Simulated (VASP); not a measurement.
Write the native input for VASP 6.6.1 that does the following.

- Task: relaxation of cell and atoms
- Functional: PBE
- Potentials or basis: VASP PAW PBE potentials, release 64 (Zr_sv)
- Cutoff: 500 eV
- k mesh: 13 × 13 × 13
- Occupations: fermi-dirac, width 0.05 eV
- Spin: no spin polarisation
- Dipole correction: no
- Further INCAR settings: ALGO = Normal; EDIFF = 1e-07; IBRION = 2; EDIFFG = -0.005; NSW = 100; ISIF = 3

The structure of Zr lies in POSCAR:

```
Zr
1.0
    3.0921584080      0.0000000000      0.0000000000
    0.0000000000      3.0921584080      0.0000000000
    0.0000000000      0.0000000000      3.0921584080
Zr
1
Direct
    0.0000000000      0.0000000000      0.0000000000
```

This isn't the form of Zr at room conditions, which is hcp.

These files were run (other wordings do the same):

INCAR

```
  ALGO = Normal
  EDIFF = 1E-7
  EDIFFG = -0.005
  ENCUT = 500
  GGA = PE
  GGA_COMPAT = F
  IBRION = 2
  ISIF = 3
  ISMEAR = -1
  LASPH = T
  LCHARG = F
  LREAL = F
  LWAVE = F
  NELM = 120
  NELMIN = 4
  NSW = 100
  PREC = Accurate
  SIGMA = 0.05
```

KPOINTS

```
k-points
0
Gamma
  13 13 13
```

Potentials or basis: VASP PAW PBE potentials, release 64 (Zr_sv).

The run is started by

```sh
$ cat potpaw_PBE.64/Zr_sv/POTCAR > POTCAR
$ mpirun -np 1 vasp_std > vasp.out
```

Results of the run:

* Relaxed volume: 24.91 Å³/atom
* Relaxed cell: a = 2.921 Å, b = 2.921 Å, c = 2.921 Å, α = 90.00°, β = 90.00°, γ = 90.00°
* Space group after relaxing (to 0.1 Å): Pm-3m (No. 221)
* Energy gained by relaxing: 147.7 meV/atom
* Ionic steps: 17
* Pressure after relaxing: 0.0 GPa
* Band gap on the k mesh: zero (bands 6 and 7 overlap by 2.34 eV)

Caveat: the volume moved by over 15 % at a fixed basis, so the end points are rough.

Run time: 2.1 min on 1 thread of Intel(R) Xeon(R) Processor (Emerald Rapids), with other jobs on the host, peak memory 0.16 GiB.
